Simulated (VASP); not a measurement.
Write the native input for VASP 6.6.1 that does the following.

```yaml
Task: single point
Functional: revPBE
Dispersion: D3(BJ)
Potentials_or_basis: VASP PAW PBE potentials, release 64 (N, Si, Mo_sv)
Cutoff: 520 eV
k_mesh: 15 × 15 × 1
Occupations: gaussian, width 0.04 eV
Spin: no spin polarisation
Dipole_correction: yes
Further_INCAR_settings: ALGO = Normal; EDIFF = 1e-06; NBANDS = 30; NELMDL = -8
```

The structure of Si2MoN4 lies in POSCAR:

```
Si2MoN4
1.0
    2.8871987123      0.0000000000      0.0000000000
   -1.4435993561      2.5003874306      0.0000000000
    0.0000000000      0.0000000000     28.5708297755
N Si Mo
4 2 1
Direct
    0.3333333333      0.6666666667      0.5062981308
    0.6666666667      0.3333333333      0.5848087895
    0.6666666667      0.3333333333      0.6717981847
    0.3333333333      0.6666666667      0.7507305662
    0.6666666667      0.3333333333      0.5244062842
    0.6666666667      0.3333333333      0.7325905851
    1.0000000000      0.0000000000      0.6283338205
```

These files were run (other wordings do the same):

INCAR

```
PREC = Accurate
ENCUT = 520
EDIFF = 1E-6
ISMEAR = 0
SIGMA = 0.04
LREAL = F
LASPH = T
NELM = 120
ALGO = Normal
ISIF = 2
LWAVE = F
LCHARG = F
LDIPOL = T
IDIPOL = 3
DIPOL = 0.5 0.5 0.628
GGA = RE
IVDW = 12
NBANDS = 30
GGA_COMPAT = F
NELMDL = -8
```

KPOINTS

```
regular mesh
0
Gamma
  15 15 1
```

Potentials or basis: VASP PAW PBE potentials, release 64 (N, Si, Mo_sv).

Launch:

```console
$ cat potpaw_PBE.64/N/POTCAR potpaw_PBE.64/Si/POTCAR potpaw_PBE.64/Mo_sv/POTCAR > POTCAR
$ mpirun -np 1 vasp_std > vasp.out
```

It gave:

- Largest force: 0.289 eV/Å
- Band gap on the k mesh: 1.81 eV (least direct gap 2.12 eV)
- Dispersion energy per atom: -0.540 eV

Caveat: the PAW data sets were made with another functional, which shifts forces and pressure a little.

Run time: 4.8 min on 1 thread of Intel Xeon 8481C, on a shared host, peak memory 0.44 GiB.
